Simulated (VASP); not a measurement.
A run of VASP 6.6.1:

Contents of POSCAR:

```
KCdN3O6
1.0
    3.7946576300      2.1908466000      3.0123690300
   -3.7946576300      2.1908466000      3.0123690300
    0.0000000000     -4.3816932100      3.0123690300
K Cd N O
1 1 3 6
Direct
    0.6350225300      0.6350225300      0.6350225300
    0.1085274500      0.1085274500      0.1085274500
    0.1194200600      0.1735917500      0.5650076400
    0.5650076400      0.1194200600      0.1735917500
    0.1735917500      0.5650076400      0.1194200600
    0.9231739900      0.1581542600      0.6917519500
    0.6917519500      0.9231739900      0.1581542600
    0.1581542600      0.6917519500      0.9231739900
    0.3213477100      0.1760813200      0.6860213400
    0.6860213400      0.3213477100      0.1760813200
    0.1760813200      0.6860213400      0.3213477100
```

File INCAR.step1:

```
SYSTEM = KCdN3O6
PREC = Accurate
ENCUT = 520
EDIFF = 1E-5
ISMEAR = -1
SIGMA = 0.02
LREAL = .False.
LASPH = .True.
NELM = 120
ALGO = Normal
ISIF = 2
LWAVE = .True.
LCHARG = .False.
GGA = PE
NBANDS = 47
GGA_COMPAT = .False.
```

INCAR.step2

```
SYSTEM = KCdN3O6
PREC = Accurate
ENCUT = 520
EDIFF = 1E-6
ISMEAR = -1
SIGMA = 0.02
LREAL = .False.
LASPH = .True.
NELM = 120
ALGO = Normal
ISIF = 2
LWAVE = .False.
LCHARG = .False.
GGA = PE
LHFCALC = .True.
AEXX = 0.25
PRECFOCK = Fast
ISTART = 1
NBANDS = 47
GGA_COMPAT = .False.
```

KPOINTS

```
regular mesh
0
Gamma
  2 2 2
  0 0 0
```

Potentials or basis: VASP PAW PBE potentials, release 64 (K_sv, Cd, N, O).

Launch:

```bash
$ cat potpaw_PBE.64/K_sv/POTCAR potpaw_PBE.64/Cd/POTCAR potpaw_PBE.64/N/POTCAR potpaw_PBE.64/O/POTCAR > POTCAR
$ cp INCAR.step1 INCAR
$ mpirun -np 1 vasp_std > vasp.out
$ cp INCAR.step2 INCAR
$ mpirun -np 1 vasp_std > vasp.out
```

Hardware: 1 thread of AMD EPYC 7R43 64-Core Processor (Zen 3), on a shared host.

Question: How long does it take, and how much memory?

Answer: Run time: 7.7 min on 1 thread of AMD EPYC 7R43 64-Core Processor (Zen 3), on a shared host, peak memory 0.24 GiB. Counts: k points 4.
